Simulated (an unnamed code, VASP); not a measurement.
# HfN: VASP beside the unnamed code

The input INCAR:

```
SYSTEM = HfN
PREC = Accurate
ENCUT = 520
EDIFF = 1E-6
ISMEAR = 0
SIGMA = 0.15
LREAL = .FALSE.
LASPH = .TRUE.
NELM = 60
ALGO = Normal
ISIF = 2
LWAVE = .FALSE.
LCHARG = .FALSE.
GGA = CA
NBANDS = 23
```

Contents of KPOINTS:

```
regular mesh
0
G
  14 14 10
  0 0 0
```

The input POSCAR:

```
HfN
1.0
    0.0000000000     -2.2339756809     -2.2339756809
    0.0000000000      2.2339756809     -2.2339756809
    4.4679513618      0.0000000000      0.0000000000
Hf N
2 2
Direct
    0.5096114305      0.4903885695      0.5000000000
   -0.0096114305      0.0096114305      0.0000000000
    0.4996490927      0.5003509073      0.0000000000
    0.0003509073     -0.0003509073      0.5000000000
```

Input for the unnamed code:

```yaml
crystal:
  lattice:
    - [0.0, -2.2339756809, -2.2339756809]
    - [0.0, 2.2339756809, -2.2339756809]
    - [4.4679513618, 0.0, 0.0]
  atoms:
    - { symbol: Hf, position: [0.5096114305, 0.4903885695, 0.5] }
    - { symbol: Hf, position: [-0.0096114305, 0.0096114305, 0.0] }
    - { symbol: "N", position: [0.4996490927, 0.5003509073, 0.0] }
    - { symbol: "N", position: [0.0003509073, -0.0003509073, 0.5] }
basis:
  ecutwfc: 520.0
kpoints:
  mp_grid: { grid: [14, 14, 10] }
hamiltonian:
  xc: lda
  pseudopotentials: { kind: paw, paw: { folder: soft_1 } }
scf:
  occupations: { method: gaussian, width: 0.15 }
output:
  forces: true
  stress: true
  eigenvalues: true
```

Change from the starting cell: mode 4 frozen in at -0.042 Å and mode 11 at -0.022 Å (largest displacements).

Alike in both runs: task single point; functional LDA; k mesh 14 × 14 × 10; occupations gaussian, width 0.15 eV; no spin polarisation.

|  | VASP | unnamed code |
| --- | --- | --- |
| version | VASP 6.6.1 | unnamed code |
| potentials or method | VASP PAW LDA potentials, release 64 (Hf_pv, N), cutoff 520 eV | scalar-relativistic, plane waves, PAW |
| valence electrons in the cell | 30 | 62 |

The unnamed code gave:

| Item | Value |
| --- | --- |
| gap on the k mesh at the Fermi level (eV) | none |
| pressure (GPa) | 0.4 |
| traceless stress, the component that is largest in VASP (GPa) | 0.81 |
| rms of the force components (eV/Å) | 0.343 |

What did VASP give for the same quantities?

gap on the k mesh at the Fermi level (eV): none; pressure (GPa): -0.8; traceless stress, the component that is largest in VASP (GPa): 0.81; rms of the force components (eV/Å): 0.344.

LDA's correlation is that of Perdew and Zunger in VASP and of Perdew and Wang (1992) in the unnamed code. Atom by atom the forces differ by 0.002 eV/Å (rms over components). A gap of «none» marks a metal or a gap that the smearing closes. VASP's potentials hold 30 valence electrons a cell and the unnamed code's 62, so a difference there can come from the potentials and not from the codes.

Neither program's run includes spin-orbit coupling.

Cost of the runs:

|  | VASP | unnamed code |
| --- | --- | --- |
| wall time | not given | 37 s |
| run on | 1 core | 2 threads |
| processor | Intel Xeon Platinum 8259CL (Skylake/Cascade Lake) | Arm Neoverse N1 |
| launch command | `mpirun -np 1 vasp_std > vasp.out` | `dft run input.yaml --threads 2 --pin off --max-ram 4096MiB --backend cpu --events-out ev --progress --plain --runs-dir out` |

Each time is that of a single run on a shared host, so it is rough. A run may also have computed things that aren't shown. The unnamed code was a development build. These times show the scale of the cost.
